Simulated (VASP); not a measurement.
# SnO2 in VASP: further runs

The runs below take SnO2 through single point, with HSE06.

All numbers are computed with VASP 6.6.1; they aren't measurements. Logs are shortened: lines on timing, memory, paths and dates and some standing lists are left out, and cuts for length are marked.

### Step 1. The cell of the first run

The structure is tetragonal, space group I4/mmm (No. 139). The conventional cell has a = 3.583 Å, b = 3.583 Å, c = 4.896 Å, α = 90.00°, β = 90.00°, γ = 90.00°. Within 2.9 Å of Sn (site symmetry 4/mmm) lie 8 O at 2.17 Å. Within 2.9 Å of O (site symmetry -4m2) lie 4 Sn at 2.17 Å and 6 O at 2.45 to 2.53 Å.

### Step 2. Single point, HSE06 (uniaxial x strain -3.4%)

POSCAR

```
SnO2
1.0
    0.0000000000      2.5334669704      2.5334669704
    2.4478357868      0.0000000000      2.5334669704
    2.4478357868      2.5334669704      0.0000000000
Sn O
1 2
Direct
    0.0000000000      0.0000000000      0.0000000000
    0.2500000000      0.2500000000      0.2500000000
    0.7500000000      0.7500000000      0.7500000000
```

INCAR.step1

```
PREC = Accurate ; ENCUT = 520
EDIFF = 1E-5 ; ISMEAR = 0
SIGMA = 0.01 ; LREAL = False
LASPH = True ; NELM = 100
ALGO = Normal ; ISIF = 2
LWAVE = True ; NBANDS = 20
GGA = PE ; KPAR = 2
```

INCAR.step2

```
PREC = Accurate ; ENCUT = 520
EDIFF = 1E-6 ; ISMEAR = 0
SIGMA = 0.01 ; LREAL = False
LASPH = True ; NELM = 100
ALGO = Normal ; ISIF = 2
LWAVE = False ; LCHARG = True
GGA = PE ; LHFCALC = True
HFSCREEN = 0.2079 ; PRECFOCK = Normal
LVHAR = True ; NBANDS = 20
ISTART = 1 ; KPAR = 2
```

KPOINTS

```
regular mesh
0
Gamma
  6 6 6
```

Potentials or basis: VASP PAW PBE potentials, release 64 (Sn_d, O).

Started as:

```console
$ cat potpaw_PBE.64/Sn_d/POTCAR potpaw_PBE.64/O/POTCAR > POTCAR
$ cp INCAR.step1 INCAR
$ mpirun -np 2 vasp_std > vasp.out
$ cp INCAR.step2 INCAR
$ mpirun -np 2 vasp_std > vasp.out
```

OUTCAR:

```text
PREC = Accurate
   ENCUT = 520
   EDIFF = 1E-6
   ISMEAR = 0
   LREAL = False
   LASPH = True
   NELM = 100
   ISIF = 2
   GGA = PE
   LHFCALC = True
   HFSCREEN = 0.2079
   PRECFOCK = Normal
   ISTART = 1

 ion  position               nearest neighbor table
   1  0.000  0.000  0.000-   3 2.17   3 2.17   3 2.17   2 2.17   3 2.17   2 2.17   2 2.17   2 2.17

   2  0.250  0.250  0.250-   1 2.17   1 2.17   1 2.17   1 2.17
   3  0.750  0.750  0.750-   1 2.17   1 2.17   1 2.17   1 2.17

  LATTYP: Found a body centered tetragonal cell.
 ALAT       =     3.5828633494
 C/A-ratio  =     1.3664131440

  Lattice vectors:

 A1 = (  -2.4478357868,   0.0000000000,  -2.5334669704)
 A2 = (  -2.4478357868,   0.0000000000,   2.5334669704)
 A3 = (   2.4478357868,   2.5334669704,   0.0000000000)

Analysis of symmetry for initial positions (statically):
=====================================================================
 Subroutine PRICEL returns:
 Original cell was already a primitive cell.

 Routine SETGRP: Setting up the symmetry group for a
 body centered tetragonal supercell.

 Subroutine GETGRP returns: Found 16 space group operations
 (whereof 16 operations were pure point group operations)
 out of a pool of 16 trial point group operations.

The static configuration has the point symmetry D_4h.

Analysis of symmetry for dynamics (positions and initial velocities):
=====================================================================
 Subroutine PRICEL returns:
 Original cell was already a primitive cell.

 Routine SETGRP: Setting up the symmetry group for a
 body centered tetragonal supercell.

 Subroutine GETGRP returns: Found 16 space group operations
 (whereof 16 operations were pure point group operations)
 out of a pool of 16 trial point group operations.

The dynamic configuration has the point symmetry D_4h.

 Subroutine INISYM returns: Found 16 space group operations
 (whereof 16 operations are pure point group operations),
 and found     1 'primitive' translations

----------------------------------------------------------------------------------------

                                     Primitive cell

  volume of cell :      31.4226

  direct lattice vectors                    reciprocal lattice vectors
     0.000000000  2.533466970  2.533466970    -0.204262068  0.197358010  0.197358010
     2.447835787  0.000000000  2.533466970     0.204262068 -0.197358010  0.197358010
     2.447835787  2.533466970  0.000000000     0.204262068  0.197358010 -0.197358010

  length of vectors
     3.582863349  3.522833367  3.522833367     0.345866102  0.345866102  0.345866102

  position of ions in fractional coordinates (direct lattice)
     0.000000000  0.000000000  0.000000000
     0.250000000  0.250000000  0.250000000
     0.750000000  0.750000000  0.750000000

  ion indices of the primitive-cell ions
   primitive index   ion index
                 1           1
                 2           2
                 3           3

----------------------------------------------------------------------------------------

 KPOINTS: regular mesh

Automatic generation of k-mesh.
 Grid dimensions read from file:
 generate k-points for:    6    6    6

 Generating k-lattice:

  Cartesian coordinates                     Fractional coordinates (reciprocal lattice)
    -0.034043678  0.032893002  0.032893002     0.166666667  0.000000000  0.000000000
     0.034043678 -0.032893002  0.032893002     0.000000000  0.166666667 -0.000000000
     0.034043678  0.032893002 -0.032893002     0.000000000 -0.000000000  0.166666667

  Length of vectors
     0.057644350  0.057644350  0.057644350

  Shift w.r.t. Gamma in fractional coordinates (k-lattice)
     0.000000000  0.000000000  0.000000000

 Subroutine IBZKPT returns following result:
 ===========================================

 Found     30 irreducible k-points:

 Following reciprocal coordinates:
            Coordinates               Weight
  0.000000  0.000000  0.000000      1.000000
  0.166667 -0.000000 -0.000000      8.000000
  0.333333  0.000000  0.000000      8.000000
  0.500000  0.000000  0.000000      4.000000
  0.166667  0.166667  0.000000      4.000000
  0.333333  0.166667  0.000000     16.000000
[... 16 lines left out ...]
 -0.333333  0.500000  0.166667      4.000000
  0.333333 -0.333333  0.166667      8.000000
 [... further k-points ...]
   k-points           NKPTS =     30   k-points in BZ     NKDIM =    216   number of bands    NBANDS=     20
   number of dos      NEDOS =    301   number of ions     NIONS =      3
   total plane-waves  NPLWV =  21952
   dimension x,y,z NGX =    28 NGY =   28 NGZ =   28
   dimension x,y,z NGXF=    56 NGYF=   56 NGZF=   56
   ions per type =               1   2
   NGX,Y,Z   is equivalent  to a cutoff of  12.99, 13.21, 13.21 a.u.
   NGXF,Y,Z  is equivalent  to a cutoff of  25.98, 26.43, 26.43 a.u.
 SYSTEM =  unknown system
   PREC   = accura    normal or accurate (medium, high low for compatibility)
   ISTART =      1    job   : 0-new  1-cont  2-samecut
   ICHARG =      0    charge: 1-file 2-atom 10-const
   ISPIN  =      1    spin polarized calculation?
   LNONCOLLINEAR =      F non collinear calculations
   LSORBIT =      F    spin-orbit coupling
   LASPH  =      T    aspherical Exc in radial PAW
   ENCUT  =  520.0 eV  38.22 Ry    6.18 a.u.   6.66  6.55  6.55*2*pi/ulx,y,z
   NELM   =    100;   NELMIN=  2; NELMDL=  0     # of ELM steps
   EDIFF  = 0.1E-05   stopping-criterion for ELM
   LREAL  =      F    real-space projection
   EDIFFG = 0.1E-04   stopping-criterion for IOM
   NSW    =      0    number of steps for IOM
   IBRION =     -1    ionic relax: 0-MD 1-quasi-New 2-CG
   NFREE  =      0    steps in history (QN), initial steepest desc. (CG)
   ISIF   =      2    stress and relaxation
   ISYM   =      3    0-nonsym 1-usesym 2-fastsym
   POTIM  = 0.5000    time-step for ionic-motion
   TEBEG  =    0.0;   TEEND  =   0.0 temperature during run
   PSTRESS=    0.0 pullay stress
   NELECT =      26.0000    total number of electrons
   NUPDOWN=      -1.0000    fix difference up-down
   EMIN   =  10.00;   EMAX   =-10.00  energy-range for DOS
   EFERMI =   0.00;   METHOD = LEGACY
   ISMEAR =     0;   SIGMA  =   0.01  broadening in eV -4-tet -1-fermi 0-gaus
   EFERMI_NEDOS =   21; number of points for ismear=-14 and -15
   IALGO  =     38    algorithm
   IMIX   =      1    mixing-type and parameters
     AMIX     =   0.40;   BMIX     =  1.00
     AMIX_MAG =   1.60;   BMIX_MAG =  1.00
  volume/ion in A,a.u.               =      10.47        70.68
  Fermi-wavevector in a.u.,A,eV,Ry     =   1.536922  2.904361 32.138699  2.362128
  Thomas-Fermi vector in A             =   2.643503
   LORBIT       =      0    0 simple, 1 ext, 2 COOP (PROOUT), +10 PAW based schemes
   GGA     = PE    functional components
   LHFCALC =     T    Hartree Fock is set to
   PRECFOCK=normal    Normal, Fast or Accurate (Low or Medium for compatibility)
   ENCUT4O =  -1.0   cutoff for four orbital integrals eV
   NKREDX  =     1    reduce k-point grid by
   NKREDY  =     1    reduce k-point grid by
   NKREDZ  =     1    reduce k-point grid by
   AEXX    =    0.2500 exact exchange contribution
   HFSCREEN=    0.2079 screening length (either q_TF or 0.3 A-1)
   HFSCREENC=   0.2079 screening length for correlation (either q_TF or 0.3 A-1)
   ENCUTFOCK=  -1.0 apply spherical cutoff to Coloumb kernel
   IVDW    =     0    specifies the selected vdW correction
   LEPSILON=     F    determine dielectric tensor
   LRPA    =     F    only Hartree local field effects (RPA)
 non-spin polarized calculation
 Gauss-broadening in eV      SIGMA  =   0.01
  energy-cutoff  :      520.00
  volume of cell :       31.42
 maximum number of plane-waves:       862
 NGX is ok and might be reduce to    28

 number of electron      26.0000003 magnetization

 Free energy of the ion-electron system (eV)
  ---------------------------------------------------
  ext. energy  EPLUGINS =         0.00000000
  ---------------------------------------------------
  free energy    TOTEN  =       -22.72044363 eV

  energy without entropy =      -22.72044363  energy(sigma->0) =      -22.72044363

 E-fermi :   7.7397     XC(G=0):  -9.9000

 val. band max:        7.6099850851   @ k =  -0.1667   0.5000   0.3333
 cond. band min:       9.5036159632   @ k =   0.0000   0.0000   0.0000
 fundamental gap:      1.8936308780
 Fermi energy:         7.7396702128

 k-point     1 :       0.0000    0.0000    0.0000
  band No.  band energies     occupation
      1     -14.6670      2.00000
      2     -14.6670      2.00000
      3     -14.6286      2.00000
      4     -14.4539      2.00000
      5     -14.4111      2.00000
      6     -14.3059      2.00000
[... 12 lines left out ...]
     19      24.2584      0.00000
     20      25.2912      0.00000

 k-point     2 :       0.1667   -0.0000   -0.0000
  band No.  band energies     occupation
      1     -14.8331      2.00000
      2     -14.6414      2.00000
      3     -14.6164      2.00000
      4     -14.4353      2.00000
      5     -14.4102      2.00000
      6     -13.9719      2.00000
[... 12 lines left out ...]
     19      24.8596      0.00000
     20      25.4252      0.00000

 k-point     3 :       0.3333    0.0000    0.0000
  band No.  band energies     occupation
      1     -15.1822      2.00000
      2     -14.6047      2.00000
      3     -14.5825      2.00000
      4     -14.4191      2.00000
      5     -14.3927      2.00000
      6     -12.9545      2.00000
[... 12 lines left out ...]
     19      25.4553      0.00000
     20      26.2196      0.00000

 k-point     4 :       0.5000    0.0000    0.0000
  band No.  band energies     occupation
      1     -15.3407      2.00000
      2     -14.5952      2.00000
      3     -14.5751      2.00000
      4     -14.4025      2.00000
      5     -14.3744      2.00000
      6     -11.9550      2.00000
[... 12 lines left out ...]
     19      25.0883      0.00000
     20      25.5673      0.00000

 k-point     5 :       0.1667    0.1667    0.0000
  band No.  band energies     occupation
      1     -14.8713      2.00000
      2     -14.6133      2.00000
      3     -14.5844      2.00000
      4     -14.4381      2.00000
      5     -14.4128      2.00000
      6     -13.9418      2.00000
[... 12 lines left out ...]
     19      25.3055      0.00000
     20      26.1467      0.00000

 k-point     6 :       0.3333    0.1667    0.0000
  band No.  band energies     occupation
      1     -15.0785      2.00000
      2     -14.6693      2.00000
      3     -14.5561      2.00000
      4     -14.4477      2.00000
      5     -14.3976      2.00000
      6     -13.1637      2.00000
[... 12 lines left out ...]
     19      25.7680      0.00000
     20      28.3236      0.00000

 k-point     7 :       0.5000    0.1667    0.0000
  band No.  band energies     occupation
      1     -15.2431      2.00000
      2     -14.7385      2.00000
      3     -14.5432      2.00000
      4     -14.4375      2.00000
      5     -14.3906      2.00000
      6     -11.9274      2.00000
[... 12 lines left out ...]
     19      25.5373      0.00000
     20      28.3816      0.00000
[... 277 lines left out ...]
 k-point    20 :      -0.3333    0.3333    0.1667
  band No.  band energies     occupation
      1     -15.1365      2.00000
      2     -14.9593      2.00000
      3     -14.4880      2.00000
      4     -14.4745      2.00000
      5     -14.3923      2.00000
      6     -11.2086      2.00000
[... 12 lines left out ...]
     19      25.9527      0.00000
     20      28.6728      0.00000

 k-point    21 :      -0.1667    0.3333    0.1667
  band No.  band energies     occupation
      1     -15.1684      2.00000
      2     -14.8084      2.00000
      3     -14.5097      2.00000
      4     -14.4848      2.00000
      5     -14.3843      2.00000
      6     -12.1963      2.00000
[... 12 lines left out ...]
     19      25.7170      0.00000
     20      28.7382      0.00000

 k-point    22 :       0.3333    0.5000    0.1667
  band No.  band energies     occupation
      1     -15.1492      2.00000
      2     -14.8148      2.00000
      3     -14.4990      2.00000
      4     -14.4569      2.00000
      5     -14.4094      2.00000
      6     -12.2958      2.00000
[... 12 lines left out ...]
     19      26.1333      0.00000
     20      28.8841      0.00000

 k-point    23 :      -0.3333    0.5000    0.1667
  band No.  band energies     occupation
      1     -15.2464      2.00000
      2     -14.8298      2.00000
      3     -14.4875      2.00000
      4     -14.4458      2.00000
      5     -14.3923      2.00000
      6     -11.6975      2.00000
[... 12 lines left out ...]
     19      26.9849      0.00000
     20      27.8702      0.00000

 k-point    24 :       0.3333   -0.3333    0.1667
  band No.  band energies     occupation
      1     -15.1300      2.00000
      2     -14.9584      2.00000
      3     -14.4816      2.00000
      4     -14.4465      2.00000
      5     -14.4163      2.00000
      6     -11.2225      2.00000
[... 12 lines left out ...]
     19      25.9499      0.00000
     20      29.0782      0.00000

 [... further k-points ...]

------------------------ aborting loop because EDIFF is reached ----------------------------------------

  FORCE on cell =-STRESS in cart. coord.  units (eV):
  Direction    XX          YY          ZZ          XY          YZ          ZX
  --------------------------------------------------------------------------------------
  -------------------------------------------------------------------------------------
  Total        3.7041833      0.1630100      0.1630100     -0.0000000      0.0000000      0.0000000
  in kB      188.8688285      8.3115511      8.3115511     -0.0000000      0.0000000      0.0000000
  external PRESSURE =      68.4973102 kB  Pullay stress =       0.0000000 kB

 VOLUME and BASIS-vectors are now :
 -----------------------------------------------------------------------------
  energy-cutoff  :      520.00
  volume of cell :       31.42
      direct lattice vectors                 reciprocal lattice vectors
     0.000000000  2.533466970  2.533466970    -0.204262068  0.197358010  0.197358010
     2.447835787  0.000000000  2.533466970     0.204262068 -0.197358010  0.197358010
     2.447835787  2.533466970  0.000000000     0.204262068  0.197358010 -0.197358010

 POSITION                                       TOTAL-FORCE (eV/Angst)
 -----------------------------------------------------------------------------------
      0.00000      0.00000      0.00000        -0.000000      0.000000     -0.000000
      1.22392      1.26673      1.26673         0.000000      0.000000      0.000000
      3.67175      3.80020      3.80020        -0.000000     -0.000000     -0.000000
 -----------------------------------------------------------------------------------
    total drift:                                0.000005      0.000002      0.000002

  FREE ENERGIE OF THE ION-ELECTRON SYSTEM (eV)
  ---------------------------------------------------
  free  energy   TOTEN  =       -22.7204436265 eV

  energy  without entropy=      -22.7204436265  energy(sigma->0) =      -22.72044363
```

Wall time 23 min (2 MPI ranks of Intel Xeon 6975P-C (Granite Rapids), shared host); peak memory 0.26 GiB.

What came out:

```yaml
Free_energy: -22.7204 eV
Pressure: 6.8 GPa
Band_gap_on_the_k_mesh: 1.89 eV (least direct gap 3.18 eV)
```

Caveat: the cell differs from its parent crystal (uniaxial x strain -3.4%); the stress differs along the axes, from 1 to 19 GPa; the structure was generated, so it needn't be the stable form of SnO2; the PAW data sets were made with another functional, which shifts forces and pressure a little; spin-orbit coupling is left out, which moves the levels of the heavy elements.

### Step 3. Single point, HSE06 (strain along [111] +0.3%)

POSCAR

```
SnO2
1.0
    0.0050669339      2.5385339043      2.5385339043
    2.5385339043      0.0050669339      2.5385339043
    2.5385339043      2.5385339043      0.0050669339
Sn O
1 2
Direct
    0.0000000000      0.0000000000      0.0000000000
    0.2500000000      0.2500000000      0.2500000000
    0.7500000000      0.7500000000      0.7500000000
```

INCAR.step1

```
SYSTEM = SnO2
PREC = Accurate
ENCUT = 520
EDIFF = 1E-5
ISMEAR = 0
SIGMA = 0.01
LREAL = .False.
LASPH = .True.
NELM = 100
ALGO = Normal
ISIF = 2
LWAVE = .True.
LCHARG = .False.
GGA = PE
NBANDS = 20
KPAR = 2
```

INCAR.step2

```
SYSTEM = SnO2
PREC = Accurate
ENCUT = 520
EDIFF = 1E-6
ISMEAR = 0
SIGMA = 0.01
LREAL = .False.
LASPH = .True.
NELM = 100
ALGO = Normal
ISIF = 2
LWAVE = .False.
LCHARG = .False.
GGA = PE
LHFCALC = .True.
HFSCREEN = 0.2079
PRECFOCK = Normal
ISTART = 1
NBANDS = 20
KPAR = 2
```

KPOINTS

```
Automatic mesh
0
Gamma
  6 6 6
  0 0 0
```

Potentials or basis: VASP PAW PBE potentials, release 64 (Sn_d, O).

Started as:

```console
$ cat potpaw_PBE.64/Sn_d/POTCAR potpaw_PBE.64/O/POTCAR > POTCAR
$ cp INCAR.step1 INCAR
$ mpirun -np 2 vasp_std > vasp.out
$ cp INCAR.step2 INCAR
$ mpirun -np 2 vasp_std > vasp.out
```

Run time: 35 min. Hardware: 2 MPI ranks of Intel Xeon 6975P-C (Granite Rapids), shared host; peak memory 0.28 GiB.

The run converged. Its results:

```yaml
Free_energy: -22.7776 eV
Pressure: -2.5 GPa
Largest_force: 0.006 eV/Å
Band_gap_on_the_k_mesh: 1.66 eV (least direct gap 3.10 eV)
```

Forces on the atoms (eV/Å):
```
Sn   0.000  0.000  0.000
O   -0.003 -0.003 -0.003
O    0.003  0.003  0.003
```

Levels at points of the mesh, in eV from the valence-band top:
```tsv
k point	band 10	band 11	band 12	band 13	band 14	band 15	band 16	band 17
(0.00, 0.00, 0.00)	-3.16	-1.47	-1.47	-1.44	1.66	8.75	8.82	8.82
(0.50, 0.00, 0.00)	-3.65	-3.64	-2.30	-2.29	6.61	9.78	12.39	12.45
(0.50, 0.50, 0.00)	-5.92	-0.19	-0.19	-0.12	4.85	8.96	11.77	14.49
(0.50, 0.50, 0.50)	-3.63	-3.63	-2.29	-2.29	6.59	9.76	12.42	12.42
```

Caveat: the cell differs from its parent crystal (strain along [111] +0.3%); the structure was generated, so it needn't be the stable form of SnO2; the PAW data sets were made with another functional, which shifts forces and pressure a little; spin-orbit coupling is left out, which moves the levels of the heavy elements.
